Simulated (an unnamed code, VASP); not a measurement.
BiTe in VASP and in the unnamed code

File POSCAR:

```
BiTe
1.0
    3.9299886267      0.0000000000      0.0000000000
    0.0000000000      3.9299886267      0.0000000000
    0.0000000000      0.0000000000      3.9299886267
Bi Te
1 1
Direct
    0.0000000000      0.0000000000      0.0000000000
    0.5000000000      0.5000000000      0.5000000000
```

The input INCAR.step1:

```
SYSTEM = BiTe
ALGO = Normal
EDIFF = 1E-4
ENCUT = 520
GGA = PE
ISMEAR = 0
LASPH = .True.
LCHARG = .False.
LREAL = .False.
LWAVE = .True.
NBANDS = 18
NELM = 100
PREC = Accurate
SIGMA = 0.05
```

Contents of INCAR.step2:

```
SYSTEM = BiTe
ALGO = Normal
EDIFF = 1E-6
ENCUT = 520
ISIF = 2
ISMEAR = 0
ISTART = 1
LASPH = .True.
LCHARG = .False.
LMIXTAU = .True.
LREAL = .False.
LWAVE = .False.
METAGGA = R2SCAN
NBANDS = 18
NELM = 100
PREC = Accurate
SIGMA = 0.05
```

KPOINTS

```
k-points
0
Gamma
  10 10 10
  0 0 0
```

Input for the unnamed code:

```yaml
crystal:
  lattice:
    - [3.9299886267, 0.0, 0.0]
    - [0.0, 3.9299886267, 0.0]
    - [0.0, 0.0, 3.9299886267]
  atoms:
    - { symbol: Bi, position: [0.0, 0.0, 0.0] }
    - { symbol: Te, position: [0.5, 0.5, 0.5] }
basis:
  ecutwfc: 500
  ecutrho_ratio: 4
kpoints:
  mp_grid: { grid: [10, 10, 10] }
hamiltonian:
  xc: r2scan
scf:
  occupations: { method: gaussian, width: 0.05 }
output:
  forces: true
  stress: true
  eigenvalues: true
```

Alike in both runs: task single point; functional r2SCAN; k mesh 10 × 10 × 10; occupations gaussian, width 0.05 eV; no spin polarisation.

```csv
,VASP,unnamed code
version,VASP 6.6.1,unnamed code
potentials or method,"VASP PAW PBE potentials, release 64 (Bi_d, Te)","scalar-relativistic, plane waves, PAW"
plane-wave cutoff (eV),520,500
valence electrons in the cell,21,31
```

```csv
,VASP,unnamed code,unnamed code less VASP
gap on the k mesh at the Fermi level (eV),none,none,-
pressure (GPa),-1.1,-1.1,+0.01
```

VASP's potentials were made for PBE, not for r2SCAN. A gap of «none» marks a metal or a gap that the smearing closes. VASP's potentials hold 21 valence electrons a cell and the unnamed code's 31, so a difference there can come from the potentials and not from the codes.

Spin-orbit coupling is off throughout.

Time and hardware:

- unnamed code: 4.8 s of wall time on 2 threads of an Arm Neoverse V2, started by `dft run input.yaml --threads 2 --pin off --max-ram 2662MiB --backend cpu --events-out ev --progress --plain --runs-dir out`.

Each run was timed once on a shared host, so it is rough. A run may also have computed things that aren't shown. The unnamed code was a development build.
